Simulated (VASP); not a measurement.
# LuC in VASP: settings compared, part 3 of 3

VASP 6.6.1. The steps go on from the part before.

## 6. Single point, PBE (atom 1 (Lu) moved 0.02 Å along y)

File INCAR:

```
PREC = Accurate
ENCUT = 520
EDIFF = 1E-6
ISMEAR = 0
SIGMA = 0.05
LREAL = False
LASPH = True
NELM = 80
ALGO = Normal
ISIF = 2
LWAVE = False
LCHARG = False
GGA = PE
NBANDS = 22
```

File KPOINTS:

```
regular mesh
0
Gamma
  12 12 10
```

File POSCAR:

```
LuC
1.0
    3.4726611932      0.0000000000      0.0000000000
   -1.7363305966      3.0074128120      0.0000000000
    0.0000000000      0.0000000000      2.9499970834
Lu C
1 1
Direct
    0.0033251172      0.0066502344      0.0000000000
    0.6666666667      0.3333333333      0.5000000000
```

Potentials or basis: VASP PAW PBE potentials, release 64 (Lu, C).

The run is started by

```bash
cat potpaw_PBE.64/Lu/POTCAR potpaw_PBE.64/C/POTCAR > POTCAR
mpirun -np 1 vasp_std > vasp.out
```

OUTCAR:

```text
PREC = Accurate
   ENCUT = 520
   EDIFF = 1E-6
   ISMEAR = 0
   LREAL = False
   LASPH = True
   NELM = 80
   ISIF = 2
   GGA = PE

 ion  position               nearest neighbor table
   1  0.003  0.007  0.000-   2 2.48   2 2.48   2 2.48   2 2.48   2 2.51   2 2.51
   2  0.667  0.333  0.500-   1 2.48   1 2.48   1 2.48   1 2.48   1 2.51   1 2.51

  LATTYP: Found a hexagonal cell.
 ALAT       =     3.4726611932
 C/A-ratio  =     0.8494917642

  Lattice vectors:

 A1 = (   3.4726611932,   0.0000000000,   0.0000000000)
 A2 = (  -1.7363305966,   3.0074128120,   0.0000000000)
 A3 = (   0.0000000000,   0.0000000000,   2.9499970834)

Analysis of symmetry for initial positions (statically):
=====================================================================
 Subroutine PRICEL returns:
 Original cell was already a primitive cell.

 Routine SETGRP: Setting up the symmetry group for a
 hexagonal supercell.

 Subroutine GETGRP returns: Found  4 space group operations
 (whereof  4 operations were pure point group operations)
 out of a pool of 24 trial point group operations.

The static configuration has the point symmetry C_2v.

Analysis of symmetry for dynamics (positions and initial velocities):
=====================================================================
 Subroutine PRICEL returns:
 Original cell was already a primitive cell.

 Routine SETGRP: Setting up the symmetry group for a
 hexagonal supercell.

 Subroutine GETGRP returns: Found  4 space group operations
 (whereof  4 operations were pure point group operations)
 out of a pool of 24 trial point group operations.

The dynamic configuration has the point symmetry C_2v.

 Subroutine INISYM returns: Found  4 space group operations
 (whereof  4 operations are pure point group operations),
 and found     1 'primitive' translations

----------------------------------------------------------------------------------------

                                     Primitive cell

  volume of cell :      30.8090

  direct lattice vectors                    reciprocal lattice vectors
     3.472661193  0.000000000  0.000000000     0.287963595  0.166255859  0.000000000
    -1.736330597  3.007412812  0.000000000     0.000000000  0.332511718  0.000000000
     0.000000000  0.000000000  2.949997083     0.000000000  0.000000000  0.338983386

  length of vectors
     3.472661193  3.472661193  2.949997083     0.332511718  0.332511718  0.338983386

  position of ions in fractional coordinates (direct lattice)
     0.003325117  0.006650234  0.000000000
     0.666666667  0.333333333  0.500000000

  ion indices of the primitive-cell ions
   primitive index   ion index
                 1           1
                 2           2

----------------------------------------------------------------------------------------

 KPOINTS: regular mesh

Automatic generation of k-mesh.
 Grid dimensions read from file:
 generate k-points for:   12   12   10

 Generating k-lattice:

  Cartesian coordinates                     Fractional coordinates (reciprocal lattice)
     0.023996966  0.013854655  0.000000000     0.083333333 -0.000000000  0.000000000
     0.000000000  0.027709310  0.000000000     0.000000000  0.083333333  0.000000000
     0.000000000  0.000000000  0.033898339     0.000000000  0.000000000  0.100000000

  Length of vectors
     0.027709310  0.027709310  0.033898339

  Shift w.r.t. Gamma in fractional coordinates (k-lattice)
     0.000000000  0.000000000  0.000000000

 Subroutine IBZKPT returns following result:
 ===========================================

 Found    258 irreducible k-points:

 Following reciprocal coordinates:
            Coordinates               Weight
  0.000000  0.000000  0.000000      1.000000
  0.083333  0.000000  0.000000      4.000000
  0.000000  0.083333  0.000000      2.000000
  0.166667  0.000000  0.000000      4.000000
  0.000000  0.166667  0.000000      2.000000
  0.250000  0.000000  0.000000      4.000000
[... 16 lines left out ...]
 -0.083333  0.416667  0.000000      4.000000
 -0.416667  0.333333  0.000000      4.000000
 [... further k-points ...]
   k-points           NKPTS =    258   k-points in BZ     NKDIM =    258   number of bands    NBANDS=     22
   number of dos      NEDOS =    301   number of ions     NIONS =      2
   total plane-waves  NPLWV =  18816
   dimension x,y,z NGX =    28 NGY =   28 NGZ =   24
   dimension x,y,z NGXF=    56 NGYF=   56 NGZF=   48
   ions per type =               1   1
   NGX,Y,Z   is equivalent  to a cutoff of  13.40, 13.40, 13.53 a.u.
   NGXF,Y,Z  is equivalent  to a cutoff of  26.81, 26.81, 27.05 a.u.
 SYSTEM =  unknown system
   PREC   = accura    normal or accurate (medium, high low for compatibility)
   ISTART =      0    job   : 0-new  1-cont  2-samecut
   ICHARG =      2    charge: 1-file 2-atom 10-const
   ISPIN  =      1    spin polarized calculation?
   LNONCOLLINEAR =      F non collinear calculations
   LSORBIT =      F    spin-orbit coupling
   LASPH  =      T    aspherical Exc in radial PAW
   ENCUT  =  520.0 eV  38.22 Ry    6.18 a.u.   6.46  6.46  5.49*2*pi/ulx,y,z
   NELM   =     80;   NELMIN=  2; NELMDL= -5     # of ELM steps
   EDIFF  = 0.1E-05   stopping-criterion for ELM
   LREAL  =      F    real-space projection
   EDIFFG = 0.1E-04   stopping-criterion for IOM
   NSW    =      0    number of steps for IOM
   IBRION =     -1    ionic relax: 0-MD 1-quasi-New 2-CG
   NFREE  =      0    steps in history (QN), initial steepest desc. (CG)
   ISIF   =      2    stress and relaxation
   ISYM   =      2    0-nonsym 1-usesym 2-fastsym
   POTIM  = 0.5000    time-step for ionic-motion
   TEBEG  =    0.0;   TEEND  =   0.0 temperature during run
   PSTRESS=    0.0 pullay stress
   NELECT =      29.0000    total number of electrons
   NUPDOWN=      -1.0000    fix difference up-down
   EMIN   =  10.00;   EMAX   =-10.00  energy-range for DOS
   EFERMI =   0.00;   METHOD = LEGACY
   ISMEAR =     0;   SIGMA  =   0.05  broadening in eV -4-tet -1-fermi 0-gaus
   EFERMI_NEDOS =   21; number of points for ismear=-14 and -15
   IALGO  =     38    algorithm
   IMIX   =      4    mixing-type and parameters
     AMIX     =   0.40;   BMIX     =  1.00
     AMIX_MAG =   1.60;   BMIX_MAG =  1.00
  volume/ion in A,a.u.               =      15.40       103.95
  Fermi-wavevector in a.u.,A,eV,Ry     =   1.604409  3.031894 35.023150  2.574129
  Thomas-Fermi vector in A             =   2.700918
   LORBIT       =      0    0 simple, 1 ext, 2 COOP (PROOUT), +10 PAW based schemes
   GGA     = PE    functional components
   LHFCALC =     F    Hartree Fock is set to
   AEXX    =    0.0000 exact exchange contribution
   IVDW    =     0    specifies the selected vdW correction
   LEPSILON=     F    determine dielectric tensor
   LRPA    =     F    only Hartree local field effects (RPA)
 non-spin polarized calculation
 Gauss-broadening in eV      SIGMA  =   0.05
  energy-cutoff  :      520.00
  volume of cell :       30.81
 maximum number of plane-waves:       851
 NGX is ok and might be reduce to    28
   NGX = 13   NGY = 13   NGZ = 11

 number of electron      28.9999998 magnetization

 Free energy of the ion-electron system (eV)
  ---------------------------------------------------
  ext. energy  EPLUGINS =         0.00000000
  ---------------------------------------------------
  free energy    TOTEN  =       -12.99953386 eV

  energy without entropy =      -12.99557277  energy(sigma->0) =      -12.99755332

 E-fermi :   2.7361     XC(G=0): -11.7554

 val. band max:        2.7359077440   @ k =  -0.3333   0.2500   0.0000
 cond. band min:       2.7373011318   @ k =   0.2500   0.0833   0.0000
 fundamental gap:      0.0013933878
 Fermi energy:         2.7360880431

 k-point     1 :       0.0000    0.0000    0.0000
  band No.  band energies     occupation
      1     -52.0824      2.00000
      2     -22.6292      2.00000
      3     -22.6247      2.00000
      4     -22.2956      2.00000
      5      -7.8370      2.00000
      6      -0.9476      2.00000
[... 14 lines left out ...]
     21      10.7615      0.00000
     22      16.3792      0.00000

 k-point     2 :       0.0833    0.0000    0.0000
  band No.  band energies     occupation
      1     -52.0810      2.00000
      2     -22.6579      2.00000
      3     -22.6349      2.00000
      4     -22.2924      2.00000
      5      -7.7253      2.00000
      6      -0.9528      2.00000
[... 14 lines left out ...]
     21      10.8716      0.00000
     22      16.2883      0.00000
[... 523 lines left out ...]
     21      11.9642      0.00000
     22      15.7164      0.00000

 k-point    24 :      -0.4167    0.3333    0.0000
  band No.  band energies     occupation
      1     -52.0647      2.00000
      2     -23.0111      2.00000
      3     -22.7331      2.00000
      4     -22.2535      2.00000
      5      -6.2113      2.00000
      6      -1.0404      2.00000
[... 14 lines left out ...]
     21      12.0411      0.00000
     22      15.7886      0.00000

 [... further k-points ...]
[... 5 lines left out ...]
  --------------------------------------------------------------------------------------
  -------------------------------------------------------------------------------------
  Total        0.1441886      0.0970596      0.1316819      0.0000000      0.0000000      0.0000000
  in kB        7.4983292      5.0474485      6.8479359      0.0000000      0.0000000      0.0000000
  external PRESSURE =       6.4645712 kB  Pullay stress =       0.0000000 kB

 VOLUME and BASIS-vectors are now :
 -----------------------------------------------------------------------------
  energy-cutoff  :      520.00
  volume of cell :       30.81
      direct lattice vectors                 reciprocal lattice vectors
     3.472661193  0.000000000  0.000000000     0.287963595  0.166255859  0.000000000
    -1.736330597  3.007412812  0.000000000     0.000000000  0.332511718  0.000000000
     0.000000000  0.000000000  2.949997083     0.000000000  0.000000000  0.338983386

 POSITION                                       TOTAL-FORCE (eV/Angst)
 -----------------------------------------------------------------------------------
      0.00000      0.02000      0.00000         0.000000     -0.021771      0.000000
      1.73633      1.00247      1.47500        -0.000000      0.021771      0.000000
 -----------------------------------------------------------------------------------
    total drift:                               -0.000001      0.000881     -0.000000

  FREE ENERGIE OF THE ION-ELECTRON SYSTEM (eV)
  ---------------------------------------------------
  free  energy   TOTEN  =       -12.9995338586 eV

  energy  without entropy=      -12.9955727727  energy(sigma->0) =      -12.99755332
```

stdout:

```text
POSCAR found type information on POSCAR LuC
 POSCAR found :  2 types and       2 ions
 scaLAPACK will be used
 LDA part: xc-table for (Slater+PW92), standard interpolation
 POSCAR, INCAR and KPOINTS ok, starting setup
 FFT: planning ... GRIDC
 FFT: planning ... GRID_SOFT
 FFT: planning ... GRID
 WAVECAR not read
 entering main loop
```

Run time: 7.4 min. Hardware: 1 thread of AMD EPYC 7R13, shared host; peak memory 0.27 GiB.

What came out:

* Free energy: -12.9995 eV
* Pressure: 0.6 GPa
* Largest force: 0.022 eV/Å

Forces on the atoms (eV/Å):
```
Lu   0.000 -0.022  0.000
C    0.000  0.022  0.000
```

Stress tensor (GPa, compression positive):
```
0.75 0.00 0.00
0.00 0.50 0.00
0.00 0.00 0.68
```

Caveat: the cell differs from its parent crystal (atom 1 (Lu) moved 0.02 Å along y); spin-orbit coupling is left out, which moves the levels of the heavy elements.

## 7. Overview

| level | k mesh | gap on the mesh (eV) | pressure (GPa) |
| --- | --- | --- | --- |
| PBEsol | 12 × 12 × 10 | none | -4.2 |
| LDA | 12 × 12 × 10 | none | -7.8 |
| r2SCAN | 12 × 12 × 10 | none | -0.7 |
| PBE | 15 × 15 × 12 | none | 0.6 |
| PBE | 12 × 12 × 10 | none | 0.6 |

Alike in all rows: task single point; potentials or basis VASP PAW PBE potentials, release 64 (Lu, C); no spin polarisation; cell as given; cutoff (eV) 520; smearing gaussian 0.05 eV.

Every run on the cell as given and a fine mesh finds a metal. The pressure there spans -7.8 GPa (LDA) to 0.6 GPa (PBE); a positive pressure means that this level wants a larger cell, a negative one a smaller.

Caveats: spin-orbit coupling is left out, which moves the levels of the heavy elements; the PAW data sets were made with another functional, which shifts forces and pressure a little (some runs).

Absolute energies hang on the potentials; compare differences alone.
